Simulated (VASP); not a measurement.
# BN (P6_3mc) in VASP: a series of runs, part 2 of 2

VASP 6.6.1. Earlier steps stand in the parts before.

### 3 Single point, PBE

INCAR reads:

```
PREC = Accurate
ENCUT = 600
EDIFF = 1E-6
ISMEAR = 0
SIGMA = 0.05
LREAL = F
LASPH = T
NELM = 120
ALGO = Normal
ISIF = 2
LWAVE = F
LCHARG = F
GGA = PE
NBANDS = 16
GGA_COMPAT = F
```

KPOINTS reads:

```
regular mesh
0
Gamma
  12 12 6
```

POSCAR reads:

```
BN
1.0
    2.5411645480      0.0000000000      0.0000000000
   -1.2705822740      2.2007130538      0.0000000000
    0.0000000000      0.0000000000      4.2694105571
B N
2 2
Direct
    0.6666666667      0.3333333333      0.9998064452
    0.3333333333      0.6666666667      0.4998064452
    0.6666666667      0.3333333333      0.6488647181
    0.3333333333      0.6666666667      0.1488647181
```

Potentials or basis: VASP PAW PBE potentials, release 64 (B, N).

Launch:

```sh
$ cat potpaw_PBE.64/B/POTCAR potpaw_PBE.64/N/POTCAR > POTCAR
$ mpirun -np 1 vasp_std > vasp.out
```

OUTCAR:

```text
PREC = Accurate
   ENCUT = 600
   EDIFF = 1E-6
   ISMEAR = 0
   LREAL = F
   LASPH = T
   NELM = 120
   ISIF = 2
   GGA = PE

 ion  position               nearest neighbor table
   1  0.667  0.333  1.000-   3 1.50   4 1.60   4 1.60   4 1.60
   2  0.333  0.667  0.500-   4 1.50   3 1.60   3 1.60   3 1.60
   3  0.667  0.333  0.649-   1 1.50   2 1.60   2 1.60   2 1.60
   4  0.333  0.667  0.149-   2 1.50   1 1.60   1 1.60   1 1.60

  LATTYP: Found a hexagonal cell.
 ALAT       =     2.5411645480
 C/A-ratio  =     1.6801000000

  Lattice vectors:

 A1 = (   2.5411645480,   0.0000000000,   0.0000000000)
 A2 = (  -1.2705822740,   2.2007130538,   0.0000000000)
 A3 = (   0.0000000000,   0.0000000000,   4.2694105571)

Analysis of symmetry for initial positions (statically):
=====================================================================
 Subroutine PRICEL returns:
 Original cell was already a primitive cell.

 Routine SETGRP: Setting up the symmetry group for a
 hexagonal supercell.

 Subroutine GETGRP returns: Found 12 space group operations
 (whereof  6 operations were pure point group operations)
 out of a pool of 24 trial point group operations.

The static configuration has the point symmetry C_3v.
 The point group associated with its full space group is C_6v.

Analysis of symmetry for dynamics (positions and initial velocities):
=====================================================================
 Subroutine PRICEL returns:
 Original cell was already a primitive cell.

 Routine SETGRP: Setting up the symmetry group for a
 hexagonal supercell.

 Subroutine GETGRP returns: Found 12 space group operations
 (whereof  6 operations were pure point group operations)
 out of a pool of 24 trial point group operations.

The dynamic configuration has the point symmetry C_3v.
 The point group associated with its full space group is C_6v.

 Subroutine INISYM returns: Found 12 space group operations
 (whereof  6 operations are pure point group operations),
 and found     1 'primitive' translations

----------------------------------------------------------------------------------------

                                     Primitive cell

  volume of cell :      23.8761

  direct lattice vectors                    reciprocal lattice vectors
     2.541164548  0.000000000  0.000000000     0.393520365  0.227199089  0.000000000
    -1.270582274  2.200713054  0.000000000     0.000000000  0.454398177  0.000000000
     0.000000000  0.000000000  4.269410557     0.000000000  0.000000000  0.234224370

  length of vectors
     2.541164548  2.541164548  4.269410557     0.454398177  0.454398177  0.234224370

  position of ions in fractional coordinates (direct lattice)
     0.666666667  0.333333333  0.999806445
     0.333333333  0.666666667  0.499806445
     0.666666667  0.333333333  0.648864718
     0.333333333  0.666666667  0.148864718

  ion indices of the primitive-cell ions
   primitive index   ion index
                 1           1
                 2           2
                 3           3
                 4           4

[... 27 lines left out ...]
            Coordinates               Weight
  0.000000  0.000000  0.000000      1.000000
  0.083333  0.000000  0.000000      6.000000
  0.166667 -0.000000  0.000000      6.000000
  0.250000  0.000000  0.000000      6.000000
  0.333333  0.000000  0.000000      6.000000
  0.416667  0.000000  0.000000      6.000000
[... 16 lines left out ...]
  0.250000  0.000000  0.166667     12.000000
  0.333333  0.000000  0.166667     12.000000
 [... further k-points ...]
   k-points           NKPTS =     76   k-points in BZ     NKDIM =     76   number of bands    NBANDS=     16
   number of dos      NEDOS =    301   number of ions     NIONS =      4
   total plane-waves  NPLWV =  14400
   dimension x,y,z NGX =    20 NGY =   20 NGZ =   36
   dimension x,y,z NGXF=    40 NGYF=   40 NGZF=   72
   ions per type =               2   2
   NGX,Y,Z   is equivalent  to a cutoff of  13.08, 13.08, 14.02 a.u.
   NGXF,Y,Z  is equivalent  to a cutoff of  26.17, 26.17, 28.04 a.u.
 SYSTEM =  unknown system
   PREC   = accura    normal or accurate (medium, high low for compatibility)
   ISTART =      0    job   : 0-new  1-cont  2-samecut
   ICHARG =      2    charge: 1-file 2-atom 10-const
   ISPIN  =      1    spin polarized calculation?
   LNONCOLLINEAR =      F non collinear calculations
   LSORBIT =      F    spin-orbit coupling
   LASPH  =      T    aspherical Exc in radial PAW
   ENCUT  =  600.0 eV  44.10 Ry    6.64 a.u.   5.08  5.08  8.53*2*pi/ulx,y,z
   NELM   =    120;   NELMIN=  2; NELMDL= -5     # of ELM steps
   EDIFF  = 0.1E-05   stopping-criterion for ELM
   LREAL  =      F    real-space projection
   EDIFFG = 0.1E-04   stopping-criterion for IOM
   NSW    =      0    number of steps for IOM
   IBRION =     -1    ionic relax: 0-MD 1-quasi-New 2-CG
   NFREE  =      0    steps in history (QN), initial steepest desc. (CG)
   ISIF   =      2    stress and relaxation
   ISYM   =      2    0-nonsym 1-usesym 2-fastsym
   POTIM  = 0.5000    time-step for ionic-motion
   TEBEG  =    0.0;   TEEND  =   0.0 temperature during run
   PSTRESS=    0.0 pullay stress
   NELECT =      16.0000    total number of electrons
   NUPDOWN=      -1.0000    fix difference up-down
   EMIN   =  10.00;   EMAX   =-10.00  energy-range for DOS
   EFERMI =   0.00;   METHOD = LEGACY
   ISMEAR =     0;   SIGMA  =   0.05  broadening in eV -4-tet -1-fermi 0-gaus
   EFERMI_NEDOS =   21; number of points for ismear=-14 and -15
   IALGO  =     38    algorithm
   IMIX   =      4    mixing-type and parameters
     AMIX     =   0.40;   BMIX     =  1.00
     AMIX_MAG =   1.60;   BMIX_MAG =  1.00
  volume/ion in A,a.u.               =       5.97        40.28
  Fermi-wavevector in a.u.,A,eV,Ry     =   1.432606  2.707233 27.924055  2.052360
  Thomas-Fermi vector in A             =   2.552215
   LORBIT       =      0    0 simple, 1 ext, 2 COOP (PROOUT), +10 PAW based schemes
   GGA     = PE    functional components
   LHFCALC =     F    Hartree Fock is set to
   AEXX    =    0.0000 exact exchange contribution
   IVDW    =     0    specifies the selected vdW correction
   LEPSILON=     F    determine dielectric tensor
   LRPA    =     F    only Hartree local field effects (RPA)
 non-spin polarized calculation
 Gauss-broadening in eV      SIGMA  =   0.05
  energy-cutoff  :      600.00
  volume of cell :       23.88
 maximum number of plane-waves:       818
   NGX = 11   NGY = 11   NGZ = 17

 number of electron      16.0000001 magnetization

 Free energy of the ion-electron system (eV)
  ---------------------------------------------------
  ext. energy  EPLUGINS =         0.00000000
  ---------------------------------------------------
  free energy    TOTEN  =       -34.57456254 eV

  energy without entropy =      -34.57456254  energy(sigma->0) =      -34.57456254

 E-fermi :   8.2656     XC(G=0): -12.7719

 val. band max:        7.9460489664   @ k =   0.0000   0.0000   0.0000
 cond. band min:      11.4869773411   @ k =   0.3333   0.3333   0.0000
 fundamental gap:      3.5409283747
 Fermi energy:         8.2655695391

 k-point     1 :       0.0000    0.0000    0.0000
  band No.  band energies     occupation
      1     -12.8427      2.00000
      2      -8.9056      2.00000
      3      -3.6988      2.00000
      4       5.6861      2.00000
      5       5.6861      2.00000
      6       6.0211      2.00000
[... 433 lines left out ...]
      3      -1.4260      2.00000
      4       0.0193      2.00000
      5       1.6872      2.00000
      6       3.5514      2.00000
[... 8 lines left out ...]
     15      23.0034      0.00000
     16      23.7935      0.00000

 [... further k-points ...]

------------------------ aborting loop because EDIFF is reached ----------------------------------------

  FORCE on cell =-STRESS in cart. coord.  units (eV):
  Direction    XX          YY          ZZ          XY          YZ          ZX
  --------------------------------------------------------------------------------------
  -------------------------------------------------------------------------------------
  Total        0.6936595      0.6936595     -0.9271802      0.0000000      0.0000000      0.0000000
  in kB       46.5471210     46.5471210    -62.2172208      0.0000000      0.0000000      0.0000000
  external PRESSURE =      10.2923404 kB  Pullay stress =       0.0000000 kB

 VOLUME and BASIS-vectors are now :
 -----------------------------------------------------------------------------
  energy-cutoff  :      600.00
  volume of cell :       23.88
      direct lattice vectors                 reciprocal lattice vectors
     2.541164548  0.000000000  0.000000000     0.393520365  0.227199089  0.000000000
    -1.270582274  2.200713054  0.000000000     0.000000000  0.454398177  0.000000000
     0.000000000  0.000000000  4.269410557     0.000000000  0.000000000  0.234224370

 POSITION                                       TOTAL-FORCE (eV/Angst)
 -----------------------------------------------------------------------------------
      1.27058      0.73357      4.26858        -0.000000     -0.000000      2.673443
     -0.00000      1.46714      2.13388        -0.000000      0.000000      2.673443
      1.27058      0.73357      2.77027         0.000000     -0.000000     -2.673443
     -0.00000      1.46714      0.63556         0.000000      0.000000     -2.673443
 -----------------------------------------------------------------------------------
    total drift:                               -0.000000     -0.000000     -0.000184

  FREE ENERGIE OF THE ION-ELECTRON SYSTEM (eV)
  ---------------------------------------------------
  free  energy   TOTEN  =       -34.5745625376 eV

  energy  without entropy=      -34.5745625376  energy(sigma->0) =      -34.57456254
```

stdout:

```text
POSCAR found type information on POSCAR B N
 POSCAR found :  2 types and       4 ions
 scaLAPACK will be used
 LDA part: xc-table for (Slater+PW92), standard interpolation
 POSCAR, INCAR and KPOINTS ok, starting setup
 FFT: planning ... GRIDC
 FFT: planning ... GRID_SOFT
 FFT: planning ... GRID
 WAVECAR not read
 entering main loop
```

Run time: 39 s. Hardware: 1 thread of Intel Xeon 8481C, shared host; peak memory 0.15 GiB.

Results:

```yaml
Free_energy: -34.5746 eV
Pressure: 1.0 GPa
Largest_force: 2.673 eV/Å
Band_gap_on_the_k_mesh: 3.54 eV (least direct gap 7.43 eV)
```

Forces in eV/Å, atoms in the order of the input:
```
B    0.000  0.000  2.673
B    0.000  0.000  2.673
N    0.000  0.000 -2.673
N    0.000  0.000 -2.673
```

Stress tensor (GPa, compression positive):
```
 4.65  0.00  0.00
 0.00  4.65  0.00
 0.00  0.00 -6.22
```

Levels at points of the mesh, in eV from the valence-band top:
```
           k point  band 4  band 5  band 6  band 7  band 8  band 9  band 10  band 11  band 12  band 13
(0.00, 0.00, 0.00)   -2.26   -2.26   -1.92    0.00    0.00    7.71     7.71     8.68     9.32    10.08
(0.50, 0.00, 0.00)   -7.99   -7.70   -5.57   -5.08   -1.96    6.40     6.66     8.75    10.61    13.15
(0.00, 0.00, 0.50)   -6.80   -1.27   -1.27   -1.27   -1.27    9.31     9.31     9.47     9.47     9.47
(0.50, 0.00, 0.50)  -10.36   -4.64   -4.64   -3.80   -3.80    5.95     5.95     9.85     9.85    12.70
```

Caveat: the stress differs along the axes, from -6 to 5 GPa; forces of over 1 eV/Å act on the atoms, so gaps and moduli don't describe the material at rest. A k mesh can miss the band edges.

### 4 Single point, PBE

INCAR reads:

```
SYSTEM = BN
  ALGO = Normal
  EDIFF = 1E-6
  ENCUT = 600
  GGA = PE
  GGA_COMPAT = .False.
  ISIF = 2
  ISMEAR = 0
  LASPH = .True.
  LCHARG = .True.
  LELF = .True.
  LREAL = .False.
  LVHAR = .True.
  LWAVE = .False.
  NBANDS = 16
  NELM = 120
  PREC = Accurate
  SIGMA = 0.05
```

KPOINTS reads:

```
k-points
0
Gamma
  12 12 6
  0 0 0
```

POSCAR reads:

```
BN
1.0
    2.6115410997      0.0000000000      0.0000000000
   -1.3057705498      2.2616609353      0.0000000000
    0.0000000000      0.0000000000      4.0424044682
B N
2 2
Direct
    0.6666666667      0.3333333333      0.9998064452
    0.3333333333      0.6666666667      0.4998064452
    0.6666666667      0.3333333333      0.6607002997
    0.3333333333      0.6666666667      0.1607002997
```

Launch:

```sh
$ cat potpaw_PBE.64/B/POTCAR potpaw_PBE.64/N/POTCAR > POTCAR
$ mpirun -np 1 vasp_std > vasp.out
```

It took 29 s on 1 thread of Intel Xeon (Emerald Rapids), shared host; peak memory 0.16 GiB.

Results (log left out):

```yaml
Free_energy: -33.8179 eV
Pressure: 17.0 GPa
Largest_force: 5.857 eV/Å
Band_gap_on_the_k_mesh: 3.28 eV (least direct gap 6.59 eV)
```

Forces on the atoms (eV/Å):
```
B    0.000  0.000  5.857
B    0.000  0.000  5.857
N    0.000  0.000 -5.857
N    0.000  0.000 -5.857
```

Stress tensor (GPa, compression positive):
```
-17.65   0.00   0.00
  0.00 -17.65   0.00
  0.00   0.00  86.42
```

Levels at points of the mesh, in eV from the valence-band top:
```tsv
k point	band 5	band 6	band 7	band 8	band 9	band 10	band 11	band 12
(0.00, 0.00, 0.00)	-3.00	-2.40	0.00	0.00	6.92	6.92	7.84	8.99
(0.50, 0.00, 0.00)	-7.31	-5.91	-5.63	-1.43	5.63	6.64	7.62	10.08
(0.00, 0.00, 0.50)	-1.74	-1.74	-1.74	-1.74	8.20	8.20	9.04	9.04
(0.50, 0.00, 0.50)	-4.45	-4.45	-4.01	-4.01	5.92	5.92	10.58	10.58
```

Caveat: the stress differs along the axes, from -18 to 86 GPa; forces of over 1 eV/Å act on the atoms, so gaps and moduli don't describe the material at rest.

### 5 Overview

```tsv
cell	gap on the mesh (eV)	pressure (GPa)	largest force (eV/Å)
a = 2.490, b = 2.490, c = 4.447 Å, angles 90.0, 90.0, 120.0°, 4 atoms, atomic positions A	3.18	-1.0	2.46
a = 2.541, b = 2.541, c = 4.269 Å, angles 90.0, 90.0, 120.0°, 4 atoms, atomic positions A	3.54	1.0	2.67
a = 2.612, b = 2.612, c = 4.042 Å, angles 90.0, 90.0, 120.0°, 4 atoms, atomic positions B	3.28	17.0	5.86
```

Alike in all rows: task single point; level PBE; potentials or basis VASP PAW PBE potentials, release 64 (B, N); no spin polarisation; k mesh 12 × 12 × 6; cutoff (eV) 600; smearing gaussian 0.05 eV.

Caveats: forces of over 1 eV/Å act on the atoms, so gaps and moduli don't describe the material at rest; the stress differs along the axes, from -53 to 25 GPa (at least some runs); the stress differs along the axes, from -6 to 5 GPa (at least some runs); the stress differs along the axes, from -18 to 86 GPa (at least some runs).

Total energies depend on the potentials used, so only differences within one code and one set of settings carry meaning.
